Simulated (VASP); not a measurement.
# Na3SBr (Pm-3m) in VASP: a series of runs, part 2 of 2

VASP 6.6.1.

### 3 Single point, r2SCAN

This run uses another cell than the first one, of 28.39 Å³/atom.

File POSCAR:

```
Na3SBr
1.0
    5.2163600203      0.0000000000      0.0000000000
    0.0000000000      5.2163600203      0.0000000000
    0.0000000000      0.0000000000      5.2163600203
Br S Na
1 1 3
Direct
    0.0000000000      0.0000000000      0.0000000000
    0.5000000000      0.5000000000      0.5000000000
    0.5000000000      0.5000000000      0.0000000000
    0.5000000000      0.0000000000      0.5000000000
    0.0000000000      0.5000000000      0.5000000000
```

File INCAR.step1:

```
SYSTEM = Na3SBr
PREC     = Accurate       ! precision mode
ENCUT    = 520            ! plane-wave cutoff, eV
ISMEAR   = 0              ! smearing method
SIGMA    = 0.01           ! smearing width, eV
LREAL    = .False.        ! projectors in reciprocal space
LASPH    = .True.         ! aspherical terms in the spheres
NELM     = 100            ! most SCF steps
NBANDS   = 25             ! bands
GGA      = PE             ! functional
ALGO     = Normal         ! electronic algorithm
EDIFF    = 1E-4           ! SCF threshold, eV
LWAVE    = .True.         ! write WAVECAR
LCHARG   = .False.        ! write CHGCAR
```

File INCAR.step2:

```
SYSTEM = Na3SBr
PREC     = Accurate       ! precision mode
ENCUT    = 520            ! plane-wave cutoff, eV
EDIFF    = 1E-6           ! SCF threshold, eV
ISMEAR   = 0              ! smearing method
SIGMA    = 0.01           ! smearing width, eV
LREAL    = .False.        ! projectors in reciprocal space
LASPH    = .True.         ! aspherical terms in the spheres
NELM     = 100            ! most SCF steps
ALGO     = Normal         ! electronic algorithm
ISIF     = 2              ! what is computed and relaxed
LWAVE    = .False.        ! write WAVECAR
LCHARG   = .False.        ! write CHGCAR
METAGGA  = R2SCAN         ! meta-GGA
LMIXTAU  = .True.       
NBANDS   = 25             ! bands
ISTART   = 1
```

File KPOINTS:

```
Automatic mesh
0
Gamma
  6 6 6
  0 0 0
```

Potentials or basis: VASP PAW PBE potentials, release 64 (Br, S, Na_pv).

Started as:

```sh
cat potpaw_PBE.64/Br/POTCAR potpaw_PBE.64/S/POTCAR potpaw_PBE.64/Na_pv/POTCAR > POTCAR
cp INCAR.step1 INCAR
mpirun -np 1 vasp_std > vasp.out
cp INCAR.step2 INCAR
mpirun -np 1 vasp_std > vasp.out
```

OUTCAR:

```text
SYSTEM = Na3SBr
   PREC = Accurate
   ENCUT = 520
   EDIFF = 1E-6
   ISMEAR = 0
   LREAL = .False.
   LASPH = .True.
   NELM = 100
   ISIF = 2
   METAGGA = R2SCAN
   ISTART = 1

 ion  position               nearest neighbor table
   1  0.000  0.000  0.000-
   2  0.500  0.500  0.500-   3 2.61   4 2.61   5 2.61   3 2.61   4 2.61   5 2.61
   3  0.500  0.500  0.000-   2 2.61   2 2.61
[... 758 lines left out ...]
  Direction    XX          YY          ZZ          XY          YZ          ZX
  --------------------------------------------------------------------------------------
  -------------------------------------------------------------------------------------
  Total       -0.0332544     -0.0332544     -0.0332544      0.0000000      0.0000000     -0.0000000
  in kB       -0.3753680     -0.3753680     -0.3753680      0.0000000      0.0000000     -0.0000000
  external PRESSURE =      -0.3753680 kB  Pullay stress =       0.0000000 kB

 VOLUME and BASIS-vectors are now :
 -----------------------------------------------------------------------------
  energy-cutoff  :      520.00
  volume of cell :      141.94
      direct lattice vectors                 reciprocal lattice vectors
     5.216360020  0.000000000  0.000000000     0.191704560  0.000000000  0.000000000
     0.000000000  5.216360020  0.000000000     0.000000000  0.191704560  0.000000000
     0.000000000  0.000000000  5.216360020     0.000000000  0.000000000  0.191704560

 POSITION                                       TOTAL-FORCE (eV/Angst)
 -----------------------------------------------------------------------------------
      0.00000      0.00000      0.00000         0.000000      0.000000      0.000000
      2.60818      2.60818      2.60818         0.000000      0.000000      0.000000
      2.60818      2.60818      0.00000         0.000000      0.000000      0.000000
      2.60818      0.00000      2.60818         0.000000      0.000000      0.000000
      0.00000      2.60818      2.60818         0.000000      0.000000      0.000000
 -----------------------------------------------------------------------------------
    total drift:                               -0.000000      0.000000     -0.000000

  FREE ENERGIE OF THE ION-ELECTRON SYSTEM (eV)
  ---------------------------------------------------
  free  energy   TOTEN  =       -38.7123575948 eV

  energy  without entropy=      -38.7123575948  energy(sigma->0) =      -38.71235759
```

OUTCAR.step1:

```text
SYSTEM = Na3SBr
   PREC = Accurate
   ENCUT = 520
   ISMEAR = 0
   LREAL = .False.
   LASPH = .True.
[... 786 lines left out ...]
      2.60818      2.60818      0.00000         0.000000      0.000000      0.000000
      2.60818      0.00000      2.60818         0.000000      0.000000      0.000000
      0.00000      2.60818      2.60818         0.000000      0.000000      0.000000
 -----------------------------------------------------------------------------------
    total drift:                               -0.000000      0.000000     -0.000000

  FREE ENERGIE OF THE ION-ELECTRON SYSTEM (eV)
  ---------------------------------------------------
  free  energy   TOTEN  =       -15.5655187764 eV

  energy  without entropy=      -15.5655187764  energy(sigma->0) =      -15.56551878
```

OSZICAR.step1:

```text
N       E                     dE             d eps       ncg     rms          rms(c)
DAV:   1     0.291392592038E+03    0.29139E+03   -0.16558E+04  1000   0.134E+03
DAV:   2     0.150049007578E+02   -0.27639E+03   -0.26258E+03  1032   0.351E+02
DAV:   3    -0.160008063913E+02   -0.31006E+02   -0.30647E+02  1256   0.121E+02
DAV:   4    -0.170932860022E+02   -0.10925E+01   -0.10890E+01  1161   0.228E+01
DAV:   5    -0.171179445437E+02   -0.24659E-01   -0.24652E-01  1311   0.350E+00    0.457E+00
DAV:   6    -0.156896508902E+02    0.14283E+01   -0.20555E+00  1277   0.629E+00    0.335E+00
DAV:   7    -0.155475434090E+02    0.14211E+00   -0.51207E-01  1238   0.325E+00    0.243E+00
DAV:   8    -0.155642474762E+02   -0.16704E-01   -0.72115E-02  1107   0.177E+00    0.941E-01
DAV:   9    -0.155632555947E+02    0.99188E-03   -0.27663E-03  1316   0.376E-01    0.707E-01
DAV:  10    -0.155653093896E+02   -0.20538E-02   -0.18763E-03  1064   0.282E-01    0.100E-01
DAV:  11    -0.155654978722E+02   -0.18848E-03   -0.11030E-03   952   0.169E-01    0.910E-02
DAV:  12    -0.155655187764E+02   -0.20904E-04   -0.12966E-04   978   0.624E-02
   1 F= -.15565519E+02 E0= -.15565519E+02  d E =-.326764E-25
```

Wall time 93 s (1 thread of Intel Xeon 8481C, shared host); peak memory 0.29 GiB.

Results:

* Free energy: -38.7124 eV
* Pressure: 0.0 GPa
* Band gap on the k mesh: 3.09 eV

Caveat: the PAW data sets were made with another functional, which shifts forces and pressure a little. A k mesh can miss the band edges.

### 4 Single point, r2SCAN (26.68 Å³/atom)

This run uses another cell than the first one, of 26.68 Å³/atom.

POSCAR: that of step 3 with these lines changed.

```diff
@@ -2,5 +2,5 @@
 1.0
-    5.2163600203      0.0000000000      0.0000000000
-    0.0000000000      5.2163600203      0.0000000000
-    0.0000000000      0.0000000000      5.2163600203
+    5.1098738139      0.0000000000      0.0000000000
+    0.0000000000      5.1098738139      0.0000000000
+    0.0000000000      0.0000000000      5.1098738139
 Br S Na
```

File INCAR.step1:

```
  ALGO = Normal
  EDIFF = 1E-4
  ENCUT = 520
  GGA = PE
  ISMEAR = 0
  LASPH = T
  LCHARG = F
  LREAL = F
  LWAVE = T
  NBANDS = 25
  NELM = 80
  PREC = Accurate
  SIGMA = 0.01
```

File INCAR.step2:

```
  ALGO = Normal
  EDIFF = 1E-7
  ENCUT = 520
  ISIF = 2
  ISMEAR = 0
  ISTART = 1
  LASPH = T
  LCHARG = F
  LMIXTAU = T
  LREAL = F
  LWAVE = F
  METAGGA = R2SCAN
  NBANDS = 25
  NELM = 80
  PREC = Accurate
  SIGMA = 0.01
```

File KPOINTS:

```
k-points
0
Gamma
  4 4 4
```

Started as:

```sh
cat potpaw_PBE.64/Br/POTCAR potpaw_PBE.64/S/POTCAR potpaw_PBE.64/Na_pv/POTCAR > POTCAR
cp INCAR.step1 INCAR
mpirun -np 1 vasp_std > vasp.out
cp INCAR.step2 INCAR
mpirun -np 1 vasp_std > vasp.out
```

Run time: 2.1 min. Hardware: 1 thread of Intel Xeon 8481C, shared host; peak memory 0.28 GiB.

It converged, with:

```yaml
Free_energy: -38.6803 eV
Pressure: 1.4 GPa
Band_gap_on_the_k_mesh: 3.20 eV
```

Levels at points of the mesh, in eV from the valence-band top:
```
           k point  band 15  band 16  band 17  band 18  band 19  band 20
(0.00, 0.00, 0.00)     0.00     0.00     0.00     3.20     5.75     5.75
(0.50, 0.00, 0.00)    -0.85    -0.20    -0.20     5.40     6.01     6.62
(0.50, 0.50, 0.00)    -0.25    -0.25    -0.16     4.87     5.75     7.17
(0.50, 0.50, 0.50)    -0.73    -0.73    -0.73     6.89     6.89     6.89
```

Caveat: the PAW data sets were made with another functional, which shifts forces and pressure a little.

### 5 The runs side by side

```tsv
cell	k mesh	gap on the mesh (eV)	pressure (GPa)
a = 5.319 Å, 5 atoms	4 × 4 × 4	2.99	-1.1
a = 5.216 Å, 5 atoms	6 × 6 × 6	3.09	0.0
a = 5.110 Å, 5 atoms	4 × 4 × 4	3.20	1.4
```

Alike in all rows: task single point; level r2SCAN; potentials or basis VASP PAW PBE potentials, release 64 (Br, S, Na_pv); no spin polarisation; cutoff (eV) 520; smearing gaussian 0.01 eV.

Caveats: the PAW data sets were made with another functional, which shifts forces and pressure a little.

Total energies depend on the potentials used, so only differences within one code and one set of settings carry meaning.
